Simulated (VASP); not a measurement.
Write the native input for VASP 6.6.1 that does the following.

```
Task                   : relaxation of cell and atoms
Functional             : r2SCAN
Potentials or basis    : VASP PAW PBE potentials, release 64 (Cu)
Cutoff                 : 600 eV
k mesh                 : 14 × 14 × 14
Occupations            : gaussian, width 0.15 eV
Spin                   : no spin polarisation
Dipole correction      : no
Further INCAR settings : ALGO = Normal; EDIFF = 1e-06; IBRION = 2; EDIFFG = -0.01; NSW = 100; ISIF = 3
```

Crystal: Cu.

```
CELL_PARAMETERS angstrom
1.21930 -3.97759 0.00000
1.21930 3.97759 0.00000
0.00000 0.00000 2.47709
ATOMIC_POSITIONS crystal
Cu 0.19426 0.94323 0.28182
Cu 0.80574 0.05677 0.71818
```

The input as run:

POSCAR

```
Cu
1.0
    1.2192992035     -3.9775942642      0.0000000000
    1.2192992035      3.9775942642      0.0000000000
    0.0000000000      0.0000000000      2.4770877153
Cu
2
Direct
    0.1942620873      0.9432311966      0.2818217170
    0.8057379127      0.0567688034      0.7181782830
```

INCAR.step1

```
SYSTEM = Cu
PREC = Accurate
ENCUT = 600
ISMEAR = 0
SIGMA = 0.15
LREAL = .FALSE.
LASPH = .TRUE.
NELM = 80
GGA = PE
ALGO = Normal
EDIFF = 1E-4
LWAVE = .TRUE.
LCHARG = .FALSE.
KPAR = 4
```

INCAR.step2

```
SYSTEM = Cu
PREC = Accurate
ENCUT = 600
EDIFF = 1E-6
ISMEAR = 0
SIGMA = 0.15
LREAL = .FALSE.
LASPH = .TRUE.
NELM = 80
ALGO = Normal
ISIF = 3
LWAVE = .FALSE.
LCHARG = .FALSE.
METAGGA = R2SCAN
LMIXTAU = .TRUE.
IBRION = 2
NSW = 100
EDIFFG = -0.01
ISTART = 1
KPAR = 4
```

KPOINTS

```
regular mesh
0
G
  14 14 14
  0 0 0
```

Potentials or basis: VASP PAW PBE potentials, release 64 (Cu).

Command:

```console
$ cat potpaw_PBE.64/Cu/POTCAR > POTCAR
$ cp INCAR.step1 INCAR
$ mpirun -np 4 vasp_std > vasp.out
$ cp INCAR.step2 INCAR
$ mpirun -np 4 vasp_std > vasp.out
```

Results of the run:

```
Relaxed volume                        : 11.48 Å³/atom
Relaxed cell                          : a = 4.381 Å, b = 3.573 Å, c = 2.535 Å, α = 89.99°, β = 89.90°, γ = 144.63°
Space group after relaxing (to 0.1 Å) : Fm-3m (No. 225)
Energy gained by relaxing             : 209.2 meV/atom
Ionic steps                           : 19
Pressure after relaxing               : 0.0 GPa
Largest force after relaxing          : 0.007 eV/Å
Band gap on the k mesh                : zero (bands 11 and 12 overlap by 8.63 eV)
```

Caveat: the PAW data sets were made with another functional, which shifts forces and pressure a little.

Run time: 97 min on 4 MPI ranks on AMD EPYC 9R45 96-Core Processor (Zen 5), on a shared host, peak memory 0.62 GiB a rank.
